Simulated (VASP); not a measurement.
# Mg16O17 (a cell with a defect) in VASP: single point with PBE

Aim: the single point of Mg16O17 (a cell with a defect) with PBE.

All numbers are computed with VASP 6.6.1; they aren't measurements. Logs are shortened: lines on timing, memory, paths and dates and some standing lists are left out, and cuts for length are marked.

## Step 1: The cell of the first run

The cell holds a defect, 33 atoms: a = 7.369 Å, b = 7.369 Å, c = 7.369 Å, α = 109.47°, β = 109.47°, γ = 109.47°.

## Step 2: Single point, PBE

Input file INCAR:

```
PREC = Accurate ; ENCUT = 520
EDIFF = 1E-6 ; ISMEAR = -1
SIGMA = 0.01 ; LREAL = Auto
LASPH = T ; NELM = 120
ALGO = Normal ; ISIF = 2
LWAVE = F ; LCHARG = F
GGA = PE ; NBANDS = 89
GGA_COMPAT = F
```

Input file KPOINTS:

```
regular mesh
0
Gamma
  1 1 1
```

Input file POSCAR:

```
Mg16O17
1.0
   -4.2543812300      4.2543812300      4.2543812300
    4.2543812300     -4.2543812300      4.2543812300
    4.2543812300      4.2543812300     -4.2543812300
Mg O
16 17
Direct
   -0.0066514961     -0.0070285192     -0.0058654828
    0.0006767142      0.2534705852      0.7547660462
   -0.0055708454      0.5068329290      0.5079692870
    0.0007569843      0.7534046261      0.2542583613
    0.2589794944      0.0095171302      0.7569168878
    0.2347686881      0.2435188442      0.4984493362
    0.2350568616      0.4972484565      0.2447850683
    0.2587733540      0.7556961462      0.0106064778
    0.4929206826     -0.0007465245      0.5007871615
    0.4993884857      0.2593800227      0.2604424569
    0.4929009383      0.4996859438      0.0004738644
    0.5001688577      0.7466287877      0.7476601950
    0.7468819385      0.0072251400      0.2474517311
    0.7470462397      0.2465481919      0.0083063783
    0.7463283914      0.4732869226      0.7785060438
    0.7471389676      0.7779323998      0.4744856868
    0.0011021579      0.0065582980      0.5023211096
   -0.0087870593      0.2490919226      0.2501979589
    0.0009748774      0.5012712507      0.0075220104
    0.0493235064      0.7778057069      0.7786836254
    0.2468697428      0.0003526952      0.2540001569
    0.2469285057      0.2530308033      0.0017369153
    0.2468099221      0.5003190558      0.7542740828
    0.2468980665      0.7530601577      0.5014391952
    0.5025743779      0.0045904443      0.0057191631
    0.4924846615      0.2468971263      0.7533455106
    0.4447656187      0.4757281707      0.4772627064
    0.4924516367      0.7519327317      0.2482014288
    0.7470026376      0.0104122075      0.7525135447
    0.7466408928      0.2437524857      0.5033138509
    0.7467863899      0.5023318044      0.2449531304
    0.7468598436      0.7514276054      0.0114540746
    0.7474059865      0.6283480148      0.6291215703
```

Potentials or basis: VASP PAW PBE potentials, release 64 (Mg, O).

On the command line:

```bash
cat potpaw_PBE.64/Mg/POTCAR potpaw_PBE.64/O/POTCAR > POTCAR
mpirun -np 1 vasp_gam > vasp.out
```

OUTCAR:

```text
PREC = Accurate
   ENCUT = 520
   EDIFF = 1E-6
   ISMEAR = -1
   LREAL = Auto
   LASPH = T
   NELM = 120
   ISIF = 2
   GGA = PE

 ion  position               nearest neighbor table
   1  0.993  0.993  0.994-  20 2.10  32 2.15  29 2.15  21 2.15  22 2.15  18 2.19  33 2.53  12 2.97
                             4 3.01  13 3.01   2 3.01  14 3.01   8 3.03   5 3.03   7 3.03   6 3.04
   2  0.001  0.253  0.755-  23 2.10  22 2.10  29 2.10  30 2.11  17 2.13  19 2.13  15 2.87  16 2.88
                             7 2.95   6 2.95  11 2.96   1 3.01   3 3.01   8 3.02   5 3.02  14 3.05
   3  0.994  0.507  0.508-  20 2.10  23 2.15  24 2.15  31 2.16  30 2.16  18 2.18  33 2.56  10 2.98
                            13 3.01  14 3.01   2 3.01   4 3.01   8 3.03   5 3.03   6 3.03   7 3.03
   4  0.001  0.753  0.254-  21 2.10  24 2.10  32 2.11  31 2.11  19 2.12  17 2.13  16 2.87  15 2.88
                             6 2.95   7 2.95   9 2.96   1 3.01   3 3.01   8 3.02   5 3.02  14 3.05
   5  0.259  0.010  0.757-  20 1.98  26 2.02  25 2.12  24 2.13  22 2.13  17 2.17  14 2.94   9 2.95
                            11 2.95   6 2.97   2 3.02   4 3.02   3 3.03   1 3.03  10 3.03  12 3.03
   6  0.235  0.244  0.498-  27 1.98  17 2.02  18 2.12  21 2.13  23 2.13  26 2.17  13 2.94   4 2.95
                             2 2.95   5 2.97  11 3.02   9 3.02  10 3.03  12 3.03   3 3.03   1 3.04
   7  0.235  0.497  0.245-  27 1.98  19 2.02  18 2.12  22 2.12  24 2.13  28 2.16  14 2.94   2 2.95
                             4 2.95   8 2.97   9 3.02  11 3.02  10 3.02  12 3.03   3 3.03   1 3.03
   8  0.259  0.756  0.011-  20 1.98  28 2.02  25 2.12  23 2.13  21 2.13  19 2.17  13 2.94  11 2.95
                             9 2.95   7 2.97   4 3.02   2 3.02   3 3.03   1 3.03  10 3.03  12 3.04
   9  0.493  0.999  0.501-  24 2.10  21 2.10  29 2.11  30 2.11  28 2.13  26 2.13  15 2.87  16 2.88
                             5 2.95   8 2.95   4 2.96  12 3.01  10 3.01   7 3.02   6 3.02  13 3.05
  10  0.499  0.259  0.260-  27 2.10  22 2.15  21 2.15  30 2.15  31 2.15  25 2.18  33 2.56   3 2.98
                            13 3.01  14 3.01  11 3.01   9 3.01   7 3.02   6 3.03   5 3.03   8 3.03
  11  0.493  0.500  0.000-  23 2.10  22 2.10  32 2.11  31 2.11  26 2.13  28 2.13  16 2.87  15 2.88
                             8 2.95   5 2.95   2 2.96  12 3.01  10 3.01   6 3.02   7 3.02  14 3.05
  12  0.500  0.747  0.748-  27 2.09  24 2.15  32 2.15  29 2.15  23 2.15  25 2.19  33 2.54   1 2.97
                             9 3.01  11 3.01  13 3.01  14 3.01   7 3.03   6 3.03   5 3.03   8 3.04
  13  0.747  0.007  0.247-  25 2.06  18 2.06  32 2.10  30 2.10  17 2.17  28 2.17  16 2.75  14 2.88
                             6 2.94   8 2.94   3 3.01  10 3.01  12 3.01   1 3.01   9 3.05   2 3.05
  14  0.747  0.247  0.008-  18 2.06  25 2.06  29 2.10  31 2.10  19 2.17  26 2.17  15 2.75  13 2.88
                             7 2.94   5 2.94   3 3.01  10 3.01   1 3.01  12 3.01   4 3.05   2 3.05
  15  0.746  0.473  0.779-  33 1.83  26 1.95  19 1.95  30 2.17  32 2.19  27 2.57  20 2.58  14 2.75
                             9 2.87   2 2.87  11 2.88   4 2.88   6 3.09   8 3.10  10 3.13   3 3.14
  16  0.747  0.778  0.474-  33 1.83  17 1.95  28 1.95  31 2.17  29 2.19  20 2.58  27 2.58  13 2.75
                             4 2.87  11 2.87   2 2.88   9 2.88   5 3.09   7 3.10   3 3.13  10 3.14
  17  0.001  0.007  0.502-  16 1.95   6 2.02   2 2.13   4 2.13   5 2.17  13 2.17
  18  0.991  0.249  0.250-  13 2.06  14 2.06   6 2.12   7 2.12   3 2.18   1 2.19
  19  0.001  0.501  0.008-  15 1.95   7 2.02   4 2.12   2 2.13   8 2.17  14 2.17
  20  0.049  0.778  0.779-  33 1.82   5 1.98   8 1.98   3 2.10   1 2.10  16 2.58  15 2.58
  21  0.247  0.000  0.254-   4 2.10   9 2.10   6 2.13   8 2.13  10 2.15   1 2.15
  22  0.247  0.253  0.002-   2 2.10  11 2.10   7 2.12   5 2.13  10 2.15   1 2.15
[... 212 lines left out ...]
   AEXX    =    0.0000 exact exchange contribution
   IVDW    =     0    specifies the selected vdW correction
   LEPSILON=     F    determine dielectric tensor
   LRPA    =     F    only Hartree local field effects (RPA)
 non-spin polarized calculation
  energy-cutoff  :      520.00
  volume of cell :      308.01
 maximum number of plane-waves:      4196
 NGX is ok and might be reduce to    54

 number of electron     133.9999998 magnetization

 Free energy of the ion-electron system (eV)
  ---------------------------------------------------
  ext. energy  EPLUGINS =         0.00000000
  ---------------------------------------------------
  free energy    TOTEN  =      -191.63103289 eV

  energy without entropy =     -191.63103289  energy(sigma->0) =     -191.63103289

 E-fermi :   3.7322     XC(G=0): -11.0594

 val. band max:        3.4333144551   @ k =   0.0000   0.0000   0.0000
 cond. band min:       6.6168980861   @ k =   0.0000   0.0000   0.0000
 fundamental gap:      3.1835836310
 Fermi energy:         3.7322221542

 k-point     1 :       0.0000    0.0000    0.0000
  band No.  band energies     occupation
      1     -15.3609      2.00000
      2     -13.8560      2.00000
      3     -13.5097      2.00000
      4     -13.2001      2.00000
      5     -13.1760      2.00000
      6     -13.0679      2.00000
[... 71 lines left out ...]
     78      12.4420      0.00000
     79      12.4787      0.00000
 [bands above 79 left out]

------------------------ aborting loop because EDIFF is reached ----------------------------------------

  FORCE on cell =-STRESS in cart. coord.  units (eV):
  Direction    XX          YY          ZZ          XY          YZ          ZX
  --------------------------------------------------------------------------------------
  -------------------------------------------------------------------------------------
  Total        4.7913585     14.8231509     15.0331385     -0.0159422     -3.1903948     -0.0213429
  in kB       24.9229845     77.1048879     78.1971706     -0.0829260    -16.5953269     -0.1110185
  external PRESSURE =      60.0750143 kB  Pullay stress =       0.0000000 kB

 VOLUME and BASIS-vectors are now :
 -----------------------------------------------------------------------------
  energy-cutoff  :      520.00
  volume of cell :      308.01
      direct lattice vectors                 reciprocal lattice vectors
    -4.254381230  4.254381230  4.254381230     0.000000000  0.117525904  0.117525904
     4.254381230 -4.254381230  4.254381230     0.117525904  0.000000000  0.117525904
     4.254381230  4.254381230 -4.254381230     0.117525904  0.117525904  0.000000000

 POSITION                                       TOTAL-FORCE (eV/Angst)
 -----------------------------------------------------------------------------------
      4.22782      4.23103      4.22114         0.013337      0.005642      0.011815
      4.28654      2.13558     -2.12982        -0.007534      0.004667      0.002026
      0.08667      4.23552      4.22585        -0.002995     -0.000922      0.002643
      4.28376     -2.12034      2.12678         0.007689      0.002741      0.001130
      2.15891      4.28152     -2.07793         0.002906     -0.002279     -0.008236
      2.15782      2.08337     -0.08578         0.011518     -0.003926      0.018263
[... 25 lines left out ...]
      0.06816      0.02930      6.32556        -0.015556     -0.002793     -0.002289
      2.17000      3.18304      3.17646        -0.024258      0.042311     -0.016676
 -----------------------------------------------------------------------------------
    total drift:                               -0.004386      0.001409      0.008425

  FREE ENERGIE OF THE ION-ELECTRON SYSTEM (eV)
  ---------------------------------------------------
  free  energy   TOTEN  =      -191.6310328885 eV

  energy  without entropy=     -191.6310328885  energy(sigma->0) =     -191.63103289
```

It took 54 s on 1 thread of Intel Xeon 8481C, shared host; peak memory 0.39 GiB.

What came out:

```yaml
Free_energy: -191.6310 eV
Pressure: 6.0 GPa
Largest_force: 0.052 eV/Å
Band_gap_on_the_k_mesh: 3.18 eV
```

Forces in eV/Å, atoms in the order of the input:
```
Mg   0.013  0.006  0.012
Mg  -0.008  0.005  0.002
Mg  -0.003 -0.001  0.003
Mg   0.008  0.003  0.001
Mg   0.003 -0.002 -0.008
Mg   0.012 -0.004  0.018
Mg   0.019  0.012 -0.007
Mg  -0.002 -0.006  0.004
Mg   0.001 -0.005  0.003
Mg   0.008  0.001 -0.004
Mg   0.005  0.003 -0.006
Mg   0.011 -0.005 -0.008
Mg   0.002  0.001 -0.005
Mg   0.001 -0.001 -0.009
Mg   0.025  0.005  0.009
Mg   0.029 -0.012 -0.009
O   -0.006  0.004  0.009
O   -0.007  0.002  0.004
O   -0.011 -0.004  0.000
O    0.008  0.011  0.001
O   -0.002  0.002 -0.008
O   -0.010 -0.012  0.005
O   -0.003 -0.005  0.001
O   -0.004 -0.001 -0.003
O    0.000 -0.004 -0.005
O   -0.008  0.004  0.001
O   -0.022 -0.016 -0.003
O   -0.005 -0.015  0.018
O   -0.006 -0.003 -0.003
O    0.001  0.001  0.004
O   -0.008  0.000  0.003
O   -0.016 -0.003 -0.002
O   -0.024  0.042 -0.017
```

Levels at points of the mesh, in eV from the valence-band top:
```
           k point  band 64  band 65  band 66  band 67  band 68  band 69  band 70  band 71
(0.00, 0.00, 0.00)    -0.44    -0.31    -0.30     0.00     3.18     4.40     8.68     8.72
```

Caveat: the k points lie up to 1.04 Å⁻¹ apart.
